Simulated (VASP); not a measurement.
# BP (P1) in VASP: a series of runs

The runs below take BP through single point, with r2SCAN.

Everything below comes from runs of VASP 6.6.1. Logs are shortened: lines on timing, memory, paths and dates and some standing lists are left out, and cuts for length are marked.

**1. The cell of the first run**

The typed cell holds 16 atoms: a = 6.416 Å, b = 6.416 Å, c = 6.416 Å, α = 60.00°, β = 60.00°, γ = 60.00°.

**2. Single point, r2SCAN**

File POSCAR:

```
BP
1.0
    0.0000000000      4.5366313447      4.5366313447
    4.5366313447      0.0000000000      4.5366313447
    4.5366313447      4.5366313447      0.0000000000
B P
8 8
Direct
    0.0004096652      0.0049824414      0.0092245759
   -0.0037858487      0.0021145646      0.5023932576
    0.0030226172      0.5009420707     -0.0019255477
    0.0005359704      0.5023640510      0.4912209811
    0.5087798246     -0.0084310355     -0.0020276058
    0.4916923661      0.0025172863      0.5022078778
    0.5078345197      0.4934601976     -0.0043832083
    0.4937901782      0.5014751756      0.5018538706
    0.1352026324      0.1253794846      0.1289680504
    0.1098502307      0.1266977535      0.6375003346
    0.1375779632      0.6278199139      0.1129751265
    0.1177998518      0.6286474001      0.6231684449
    0.6280742876      0.1206938493      0.1269473881
    0.6224847878      0.1249975933      0.6206587633
    0.6220544024      0.6173890465      0.1271464345
    0.6261603124      0.6285757610      0.6231367033
```

File INCAR.step1:

```
SYSTEM = BP
ALGO = Normal ; EDIFF = 1E-4
ENCUT = 520 ; GGA = PE
ISMEAR = -1 ; LASPH = .TRUE.
LCHARG = .FALSE. ; LREAL = Auto
LWAVE = .TRUE. ; NBANDS = 46
NELM = 80 ; PREC = Accurate
SIGMA = 0.02
```

File INCAR.step2:

```
SYSTEM = BP
ALGO = Normal ; EDIFF = 1E-6
ENCUT = 520 ; ISIF = 2
ISMEAR = -1 ; ISTART = 1
LASPH = .TRUE. ; LCHARG = .FALSE.
LMIXTAU = .TRUE. ; LREAL = Auto
LWAVE = .FALSE. ; METAGGA = R2SCAN
NBANDS = 46 ; NELM = 80
PREC = Accurate ; SIGMA = 0.02
```

File KPOINTS:

```
k-points
0
G
  4 4 4
  0 0 0
```

Potentials or basis: VASP PAW PBE potentials, release 64 (B, P).

Launch:

```console
$ cat potpaw_PBE.64/B/POTCAR potpaw_PBE.64/P/POTCAR > POTCAR
$ cp INCAR.step1 INCAR
$ mpirun -np 1 vasp_std > vasp.out
$ cp INCAR.step2 INCAR
$ mpirun -np 1 vasp_std > vasp.out
```

OUTCAR:

```text
SYSTEM = BP
   EDIFF = 1E-6
   ENCUT = 520
   ISIF = 2
   ISMEAR = -1
   ISTART = 1
   LASPH = .TRUE.
   LREAL = Auto
   METAGGA = R2SCAN
   NELM = 80
   PREC = Accurate

 ion  position               nearest neighbor table
   1  0.000  0.005  0.009-  10 1.95  13 1.95   9 1.96  11 1.98
   2  0.996  0.002  0.502-  12 1.96  10 1.96   9 1.96  14 1.96
   3  0.003  0.501  0.998-  12 1.96   9 1.97  11 1.97  15 2.00
   4  0.001  0.502  0.491-  16 1.96  12 1.97  10 1.97  11 1.98
   5  0.509  0.992  0.998-   9 1.96  15 1.96  13 1.98  14 1.98
   6  0.492  0.003  0.502-  14 1.95  16 1.96  13 1.97  10 2.00
[... 8 lines left out ...]
  15  0.622  0.617  0.127-   7 1.94   5 1.96   8 1.96   3 2.00
  16  0.626  0.629  0.623-   7 1.95   6 1.96   4 1.96   8 1.99

  LATTYP: Found a face centered cubic cell.
 ALAT       =     9.0732626894

  Lattice vectors:

 A1 = (   0.0000000000,   4.5366313447,   4.5366313447)
 A2 = (   4.5366313447,   0.0000000000,   4.5366313447)
 A3 = (   4.5366313447,   4.5366313447,   0.0000000000)

Analysis of symmetry for initial positions (statically):
=====================================================================
 Subroutine PRICEL returns:
 Original cell was already a primitive cell.

 Routine SETGRP: Setting up the symmetry group for a
 face centered cubic supercell.

 Subroutine GETGRP returns: Found  1 space group operations
 (whereof  1 operations were pure point group operations)
 out of a pool of 48 trial point group operations.

The static configuration has the point symmetry C_1 .

Analysis of symmetry for dynamics (positions and initial velocities):
=====================================================================
 Subroutine PRICEL returns:
 Original cell was already a primitive cell.

 Routine SETGRP: Setting up the symmetry group for a
 face centered cubic supercell.

 Subroutine GETGRP returns: Found  1 space group operations
 (whereof  1 operations were pure point group operations)
 out of a pool of 48 trial point group operations.

The dynamic configuration has the point symmetry C_1 .

 Subroutine INISYM returns: Found  1 space group operations
 (whereof  1 operations are pure point group operations),
 and found     1 'primitive' translations

----------------------------------------------------------------------------------------

                                     Primitive cell

  volume of cell :     186.7370

  direct lattice vectors                    reciprocal lattice vectors
     0.000000000  4.536631345  4.536631345    -0.110213937  0.110213937  0.110213937
     4.536631345  0.000000000  4.536631345     0.110213937 -0.110213937  0.110213937
     4.536631345  4.536631345  0.000000000     0.110213937  0.110213937 -0.110213937

  length of vectors
     6.415765575  6.415765575  6.415765575     0.190896138  0.190896138  0.190896138

  position of ions in fractional coordinates (direct lattice)
     0.000409665  0.004982441  0.009224576
     0.996214151  0.002114565  0.502393258
     0.003022617  0.500942071  0.998074452
     0.000535970  0.502364051  0.491220981
     0.508779825  0.991568964  0.997972394
     0.491692366  0.002517286  0.502207878
[... 8 lines left out ...]
     0.622054402  0.617389047  0.127146434
     0.626160312  0.628575761  0.623136703

  ion indices of the primitive-cell ions
   primitive index   ion index
                 1           1
                 2           2
                 3           3
                 4           4
                 5           5
                 6           6
[... 8 lines left out ...]
                15          15
                16          16

----------------------------------------------------------------------------------------

 KPOINTS: k-points

Automatic generation of k-mesh.
 Grid dimensions read from file:
 generate k-points for:    4    4    4

 Generating k-lattice:

  Cartesian coordinates                     Fractional coordinates (reciprocal lattice)
    -0.027553484  0.027553484  0.027553484     0.250000000  0.000000000  0.000000000
     0.027553484 -0.027553484  0.027553484     0.000000000  0.250000000  0.000000000
     0.027553484  0.027553484 -0.027553484     0.000000000  0.000000000  0.250000000

  Length of vectors
     0.047724035  0.047724035  0.047724035

  Shift w.r.t. Gamma in fractional coordinates (k-lattice)
     0.000000000  0.000000000  0.000000000

 Subroutine IBZKPT returns following result:
 ===========================================

 Found     36 irreducible k-points:

 Following reciprocal coordinates:
            Coordinates               Weight
  0.000000  0.000000  0.000000      1.000000
  0.250000  0.000000  0.000000      2.000000
  0.000000  0.250000  0.000000      2.000000
  0.000000  0.000000  0.250000      2.000000
  0.250000  0.250000  0.250000      2.000000
  0.500000  0.000000  0.000000      1.000000
[... 16 lines left out ...]
  0.250000  0.500000  0.500000      2.000000
  0.500000  0.000000  0.250000      2.000000
 [... further k-points ...]
   k-points           NKPTS =     36   k-points in BZ     NKDIM =     36   number of bands    NBANDS=     46
   number of dos      NEDOS =    301   number of ions     NIONS =     16
   total plane-waves  NPLWV = 110592
   dimension x,y,z NGX =    48 NGY =   48 NGZ =   48
   dimension x,y,z NGXF=    96 NGYF=   96 NGZF=   96
   ions per type =               8   8
   NGX,Y,Z   is equivalent  to a cutoff of  12.44, 12.44, 12.44 a.u.
   NGXF,Y,Z  is equivalent  to a cutoff of  24.88, 24.88, 24.88 a.u.
 SYSTEM =  BP
   PREC   = accura    normal or accurate (medium, high low for compatibility)
   ISTART =      1    job   : 0-new  1-cont  2-samecut
   ICHARG =      0    charge: 1-file 2-atom 10-const
   ISPIN  =      1    spin polarized calculation?
   LNONCOLLINEAR =      F non collinear calculations
   LSORBIT =      F    spin-orbit coupling
   LASPH  =      T    aspherical Exc in radial PAW
   ENCUT  =  520.0 eV  38.22 Ry    6.18 a.u.  11.93 11.93 11.93*2*pi/ulx,y,z
   NELM   =     80;   NELMIN=  2; NELMDL=  0     # of ELM steps
   EDIFF  = 0.1E-05   stopping-criterion for ELM
   LREAL  =      T    real-space projection
   EDIFFG = 0.1E-04   stopping-criterion for IOM
   NSW    =      0    number of steps for IOM
   IBRION =     -1    ionic relax: 0-MD 1-quasi-New 2-CG
   NFREE  =      0    steps in history (QN), initial steepest desc. (CG)
   ISIF   =      2    stress and relaxation
   ISYM   =      2    0-nonsym 1-usesym 2-fastsym
   POTIM  = 0.5000    time-step for ionic-motion
   TEBEG  =    0.0;   TEEND  =   0.0 temperature during run
   PSTRESS=    0.0 pullay stress
   NELECT =      64.0000    total number of electrons
   NUPDOWN=      -1.0000    fix difference up-down
   EMIN   =  10.00;   EMAX   =-10.00  energy-range for DOS
   EFERMI =   0.00;   METHOD = LEGACY
   ISMEAR =    -1;   SIGMA  =   0.02  broadening in eV -4-tet -1-fermi 0-gaus
   EFERMI_NEDOS =   21; number of points for ismear=-14 and -15
   IALGO  =     38    algorithm
   IMIX   =      4    mixing-type and parameters
     AMIX     =   0.40;   BMIX     =  1.00
     AMIX_MAG =   1.60;   BMIX_MAG =  1.00
  volume/ion in A,a.u.               =      11.67        78.76
  Fermi-wavevector in a.u.,A,eV,Ry     =   1.145666  2.164995 17.858333  1.312550
  Thomas-Fermi vector in A             =   2.282353
   LORBIT       =      0    0 simple, 1 ext, 2 COOP (PROOUT), +10 PAW based schemes
   METAGGA = R2SCAN    functional components
   LHFCALC =     F    Hartree Fock is set to
   AEXX    =    0.0000 exact exchange contribution
   IVDW    =     0    specifies the selected vdW correction
   LEPSILON=     F    determine dielectric tensor
   LRPA    =     F    only Hartree local field effects (RPA)
 non-spin polarized calculation
  energy-cutoff  :      520.00
  volume of cell :      186.74
 maximum number of plane-waves:      5044
   NGX = 23   NGY = 23   NGZ = 23

 number of electron      64.0000000 magnetization

 Free energy of the ion-electron system (eV)
  ---------------------------------------------------
  ext. energy  EPLUGINS =         0.00000000
  ---------------------------------------------------
  free energy    TOTEN  =      -138.27952557 eV

  energy without entropy =     -138.27952557  energy(sigma->0) =     -138.27952557

 E-fermi :   7.8890     XC(G=0): -11.5068

 val. band max:        7.4097054100   @ k =   0.0000   0.0000   0.0000
 cond. band min:       8.8663309747   @ k =   0.0000   0.0000   0.0000
 fundamental gap:      1.4566255648
 Fermi energy:         7.8889981389

 k-point     1 :       0.0000    0.0000    0.0000
  band No.  band energies     occupation
      1      -8.8717      2.00000
      2      -5.4248      2.00000
      3      -5.3722      2.00000
      4      -5.3542      2.00000
      5      -5.3501      2.00000
      6      -3.7157      2.00000
[... 36 lines left out ...]
     43      11.5256      0.00000
     44      11.5307      0.00000

 k-point     2 :       0.2500    0.0000    0.0000
  band No.  band energies     occupation
      1      -8.5764      2.00000
      2      -6.3864      2.00000
      3      -5.3316      2.00000
      4      -5.2913      2.00000
      5      -5.2395      2.00000
      6      -4.3310      2.00000
[... 36 lines left out ...]
     43      11.6683      0.00000
     44      11.7024      0.00000

 k-point     3 :       0.0000    0.2500    0.0000
  band No.  band energies     occupation
      1      -8.5763      2.00000
      2      -6.3847      2.00000
      3      -5.3409      2.00000
      4      -5.3198      2.00000
      5      -5.2008      2.00000
      6      -4.3647      2.00000
[... 36 lines left out ...]
     43      11.6622      0.00000
     44      11.6927      0.00000

 k-point     4 :       0.0000    0.0000    0.2500
  band No.  band energies     occupation
      1      -8.5764      2.00000
      2      -6.3842      2.00000
      3      -5.3446      2.00000
      4      -5.2788      2.00000
      5      -5.2437      2.00000
      6      -4.3396      2.00000
[... 882 lines left out ...]
     43      13.2040      0.00000
     44      13.2728      0.00000

 k-point    23 :       0.2500    0.5000    0.5000
  band No.  band energies     occupation
      1      -7.8011      2.00000
      2      -7.0529      2.00000
      3      -6.2930      2.00000
      4      -5.6505      2.00000
      5      -5.6415      2.00000
      6      -4.6184      2.00000
[... 36 lines left out ...]
     43      13.1661      0.00000
     44      13.2723      0.00000

 k-point    24 :       0.5000    0.0000    0.2500
  band No.  band energies     occupation
      1      -7.7999      2.00000
      2      -7.0569      2.00000
      3      -6.2900      2.00000
      4      -5.6899      2.00000
      5      -5.6018      2.00000
      6      -4.6140      2.00000
[... 36 lines left out ...]
     43      13.1772      0.00000
     44      13.3128      0.00000

 [... further k-points ...]

 [bands above 44 left out]

------------------------ aborting loop because EDIFF is reached ----------------------------------------

  FORCE on cell =-STRESS in cart. coord.  units (eV):
  Direction    XX          YY          ZZ          XY          YZ          ZX
  --------------------------------------------------------------------------------------
  -------------------------------------------------------------------------------------
  Total       -0.6402027     -0.6158017     -0.6328371      0.0569132     -0.0465660      0.0722410
  in kB       -5.4928487     -5.2834911     -5.4296528      0.4883071     -0.3995296      0.6198179
  external PRESSURE =      -5.4019976 kB  Pullay stress =       0.0000000 kB

 VOLUME and BASIS-vectors are now :
 -----------------------------------------------------------------------------
  energy-cutoff  :      520.00
  volume of cell :      186.74
      direct lattice vectors                 reciprocal lattice vectors
     0.000000000  4.536631345  4.536631345    -0.110213937  0.110213937  0.110213937
     4.536631345  0.000000000  4.536631345     0.110213937 -0.110213937  0.110213937
     4.536631345  4.536631345  0.000000000     0.110213937  0.110213937 -0.110213937

 POSITION                                       TOTAL-FORCE (eV/Angst)
 -----------------------------------------------------------------------------------
      0.06445      0.04371      0.02446        -0.486315      0.041392     -0.123416
      2.28877      6.79863      4.52905        -0.005751      0.022808     -0.064686
      6.80049      4.54161      2.28630         0.099282     -0.101322     -0.122951
      4.50753      2.23092      2.28147         0.194997      0.168251      0.005569
      9.02582      6.83558      6.80653         0.208004     -0.140745      0.096543
      2.28975      4.50896      2.24205         0.045969     -0.072501     -0.150453
[... 8 lines left out ...]
      3.37768      3.39885      5.62290         0.151673      0.600961      0.855037
      5.67856      5.66760      5.69227        -0.555169     -0.473133     -0.288787
 -----------------------------------------------------------------------------------
    total drift:                               -0.001561     -0.000844     -0.000224

  FREE ENERGIE OF THE ION-ELECTRON SYSTEM (eV)
  ---------------------------------------------------
  free  energy   TOTEN  =      -138.2795255662 eV

  energy  without entropy=     -138.2795255662  energy(sigma->0) =     -138.27952557
```

Wall time 11 min (1 thread of Intel Xeon 6975P-C (Granite Rapids), shared host); peak memory 0.44 GiB.

Results:

| Quantity | Value |
| --- | --- |
| Free energy | -138.2795 eV |
| Pressure | -0.5 GPa |
| Largest force | 1.184 eV/Å |
| Band gap on the k mesh | 1.46 eV |

Forces in eV/Å, atoms in the order of the input:
```
B   -0.486  0.041 -0.123
B   -0.006  0.023 -0.065
B    0.099 -0.101 -0.123
B    0.195  0.168  0.006
B    0.208 -0.141  0.097
B    0.046 -0.073 -0.150
B    0.102 -0.113  0.045
B   -0.017  0.122  0.099
P   -0.063 -0.590 -0.222
P   -0.578  0.117  1.026
P    0.643 -0.200 -0.940
P   -0.230  0.440  0.071
P   -0.034 -0.036 -0.284
P    0.524  0.215 -0.001
P    0.152  0.601  0.855
P   -0.555 -0.473 -0.289
```

Caveat: the PAW data sets were made with another functional, which shifts forces and pressure a little.

[end of part 1 of 2]
